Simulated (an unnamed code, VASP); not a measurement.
# SnH: VASP beside the unnamed code

```
Sn H
1.0
     3.49142    0.00000    0.00000
     0.00000    3.49142    0.00000
     0.00000    0.00000    5.33132
Sn H
2 2
Direct
  0.00000 0.50000 0.28010
  0.50000 0.00000 0.71990
  0.00000 0.00000 0.00000
  0.50000 0.50000 0.00000
```

Alike in both runs: functional PBE; k mesh 14 × 14 × 10; occupations gaussian, width 0.1 eV; no spin polarisation.

The unnamed code relaxed the structure, and its values are those at the end. VASP's run is a single point on that final structure, the one shown.

|  | VASP | unnamed code |
| --- | --- | --- |
| version | VASP 6.6.1 | unnamed code |
| potentials or method | VASP PAW PBE potentials, release 64 (Sn_d, H) | scalar-relativistic, plane waves, PAW |
| plane-wave cutoff (eV) | 520 | 420 |
| valence electrons in the cell | 30 | 30 |

The unnamed code gave:

| Quantity | Value |
| --- | --- |
| gap on the k mesh at the Fermi level (eV) | none |
| pressure (GPa) | 0.0 |

Which values does VASP return?

gap on the k mesh at the Fermi level (eV): none; pressure (GPa): -0.1.

A gap of «none» marks a metal or a gap that the smearing closes. With one functional, cell and mesh, what is left measures potentials, basis and numerics.

How long it took:

|  | VASP | unnamed code |
| --- | --- | --- |
| wall time | not given | 71 s |
| run on | 1 core | 1 thread |
| processor | AMD EPYC 9R45 (Zen 5) | Intel Xeon 6975P-C (Granite Rapids) |
| launch command | `mpirun -np 1 vasp_std > vasp.out` | `dft run input.yaml --threads 1 --pin off --max-ram 2560MiB --backend cpu --events-out ev --progress --plain --runs-dir out` |

Each time is that of a single run on a host shared with other jobs, which can slow it. The unnamed code's time covers its whole relaxation, of 9 steps. The unnamed code was a development build.
